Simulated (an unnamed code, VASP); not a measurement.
Y3Zr2F: VASP beside the unnamed code

```
Y Zr F
1.0
     3.42411    1.97691    3.65796
    -3.42411    1.97691    3.65796
     0.00000   -3.95382    3.65796
Y Zr F
3 2 1
Direct
  0.00000 0.50000 0.00000
  0.50000 0.00000 0.00000
  0.00000 0.00000 0.50000
  0.61297 0.61297 0.61297
  0.38703 0.38703 0.38703
  0.00000 0.00000 0.00000
```

Change from the starting cell: species swapped into the Zr2Al3Cr type (R-3m, No. 166).

Alike in both runs: functional PBE; k mesh 6 × 6 × 6; occupations gaussian, width 0.1 eV; no spin polarisation.

The unnamed code relaxed the structure, and its values are those at the end. VASP's run is a single point on that final structure, the one shown.

|  | VASP | unnamed code |
| --- | --- | --- |
| version | VASP 6.6.1 | unnamed code |
| potentials or method | VASP PAW PBE potentials, release 64 (Y_sv, Zr_sv, F) | scalar-relativistic, plane waves, PAW |
| plane-wave cutoff (eV) | 520 | 420 |
| valence electrons in the cell | 64 | 64 |

|  | VASP | unnamed code | unnamed code less VASP |
| --- | --- | --- | --- |
| gap on the k mesh at the Fermi level (eV) | none | none | - |
| pressure (GPa) | -0.1 | 0.0 | +0.06 |
| rms of the force components (eV/Å) | 0.015 | 0.001 | -0.0147 |

A gap of «none» marks a metal or a gap that the smearing closes.

Time and hardware:

- unnamed code: 110 s of wall time on 1 thread of an Intel Xeon at 2.5 GHz (Skylake/Cascade Lake), started by `dft run input.yaml --threads 1 --pin off --max-ram 2560MiB --backend cpu --events-out ev --progress --plain --runs-dir out`.

Each run was timed once on a shared host, so it is rough. The unnamed code's time covers its whole relaxation, of 4 steps. The unnamed code was a development build.
